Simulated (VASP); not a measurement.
Write the native input for VASP 6.6.1 that does the following.

* Task: single point
* Functional: PBE
* Potentials or basis: VASP PAW PBE potentials, release 64 (Ge_d, Ga_d)
* Cutoff: 500 eV
* k mesh: 7 × 7 × 7
* Occupations: fermi-dirac, width 0.05 eV
* Spin: no spin polarisation
* Dipole correction: no
* Further INCAR settings: ALGO = Normal; EDIFF = 1e-06; NBANDS = 20

The structure of GaGe lies in POSCAR:

```
GaGe
1.0
    0.0000000000      2.8978440000      2.9558008800
    2.8978440000      0.0000000000      2.9558008800
    2.8978440000      2.8978440000      0.0000000000
Ge Ga
1 1
Direct
    0.0000000000      0.0000000000      0.0000000000
    0.2500000000      0.2500000000      0.2500000000
```

The input as run:

INCAR

```
  ALGO = Normal
  EDIFF = 1E-6
  ENCUT = 500
  GGA = PE
  GGA_COMPAT = False
  ISIF = 2
  ISMEAR = -1
  LASPH = True
  LCHARG = True
  LELF = True
  LREAL = False
  LVHAR = True
  LWAVE = False
  NBANDS = 20
  NELM = 120
  PREC = Accurate
  SIGMA = 0.05
```

KPOINTS

```
k-points
0
Gamma
  7 7 7
```

Potentials or basis: VASP PAW PBE potentials, release 64 (Ge_d, Ga_d).

Launch:

```console
$ cat potpaw_PBE.64/Ge_d/POTCAR potpaw_PBE.64/Ga_d/POTCAR > POTCAR
$ mpirun -np 1 vasp_std > vasp.out
```

Results of the run:

| Property | Result |
| --- | --- |
| Pressure | -0.7 GPa |
| Band gap on the k mesh | zero (an odd number of electrons rules out a gap without spin polarisation) |

Caveat: an odd number of electrons without spin polarisation forces a metal; a magnetic or distorted state may lie lower.

It took 17 s on 1 thread of Intel Xeon 8481C, on a shared host, peak memory 0.19 GiB.
